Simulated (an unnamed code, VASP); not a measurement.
## Two plane-wave programs on Sc2GaAs3

INCAR

```
SYSTEM = Sc2GaAs3
ALGO = Normal
EDIFF = 1E-7
EDIFFG = -0.01
ENCUT = 500
GGA = PE
GGA_COMPAT = .False.
IBRION = 2
ISIF = 3
ISMEAR = 0
LASPH = .True.
LCHARG = .False.
LREAL = .False.
LWAVE = .False.
NELM = 120
NELMIN = 4
NSW = 100
PREC = Accurate
SIGMA = 0.1
```

Contents of KPOINTS:

```
k-points
0
Gamma
  12 12 6
  0 0 0
```

Contents of POSCAR:

```
Sc2GaAs3
1.0
    4.5093776358      0.0000000000      0.0000000000
   -2.2546888179      3.9052355878      0.0000000000
    0.0000000000      0.0000000000      8.0921760188
Sc Ga As
2 1 3
Direct
    0.0000000000      0.0000000000      0.6731887490
    0.0000000000      0.0000000000      0.3268112510
    0.3333333333      0.6666666667      0.0000000000
    0.3333333333      0.6666666667      0.5000000000
    0.6666666667      0.3333333333      0.5000000000
    0.0000000000      0.0000000000      0.0000000000
```

Input for the unnamed code:

```yaml
crystal:
  lattice:
    - [4.5093776358, 0.0, 0.0]
    - [-2.2546888179, 3.9052355878, 0.0]
    - [0.0, 0.0, 8.0921760188]
  atoms:
    - { symbol: Sc, position: [0.0, 0.0, 0.673188749] }
    - { symbol: Sc, position: [0.0, 0.0, 0.326811251] }
    - { symbol: Ga, position: [0.3333333333, 0.6666666667, 0.0] }
    - { symbol: As, position: [0.3333333333, 0.6666666667, 0.5] }
    - { symbol: As, position: [0.6666666667, 0.3333333333, 0.5] }
    - { symbol: As, position: [0.0, 0.0, 0.0] }
basis:
  ecutwfc: 420
kpoints:
  mp_grid: { grid: [12, 12, 6] }
hamiltonian:
  xc: pbe
scf:
  occupations: { method: gaussian, width: 0.1 }
output:
  forces: true
  stress: true
  eigenvalues: true
relax:
  adjacent_minimum: "off"
  f_tol: 0.01
  max_steps: 80
  cell: { stress_tol: 0.05 }
```

Alike in both runs: task relaxation of cell and atoms; functional PBE; k mesh 12 × 12 × 6; occupations gaussian, width 0.1 eV; no spin polarisation.

|  | VASP | unnamed code |
| --- | --- | --- |
| version | VASP 6.6.1 | unnamed code |
| potentials or method | VASP PAW PBE potentials, release 64 (Sc_sv, Ga_d, As) | scalar-relativistic, plane waves, PAW |
| plane-wave cutoff (eV) | 500 | 420 |
| valence electrons in the cell | 50 | 80 |

VASP gave:

| Property | Result |
| --- | --- |
| gap on the k mesh at the Fermi level, each at its own relaxed structure (eV) | none |
| relaxed volume (Å³/atom) | 23.83 |
| relaxed length of the cell vector where the two differ most in proportion (Å) | 8.152 |

Task: Estimate the unnamed code's values.

Result: gap on the k mesh at the Fermi level, each at its own relaxed structure (eV): none; relaxed volume (Å³/atom): 23.74; relaxed length of the cell vector where the two differ most in proportion (Å): 8.142.

A gap of «none» marks a metal or a gap that the smearing closes. VASP's potentials hold 50 valence electrons a cell and the unnamed code's 80, so a difference there can come from the potentials and not from the codes.

Cost of the runs:

- unnamed code: 7.6 min of wall time on 1 thread of an Intel Xeon at 2.5 GHz (Skylake/Cascade Lake), started by `dft run input.yaml --threads 1 --pin off --max-ram 2560MiB --backend cpu --events-out ev --progress --plain --runs-dir out`.

Each run was timed once on a host shared with other jobs, which can slow it. The unnamed code's time covers its whole relaxation, of 5 steps. The unnamed code was a development build. These times show the scale of the cost.
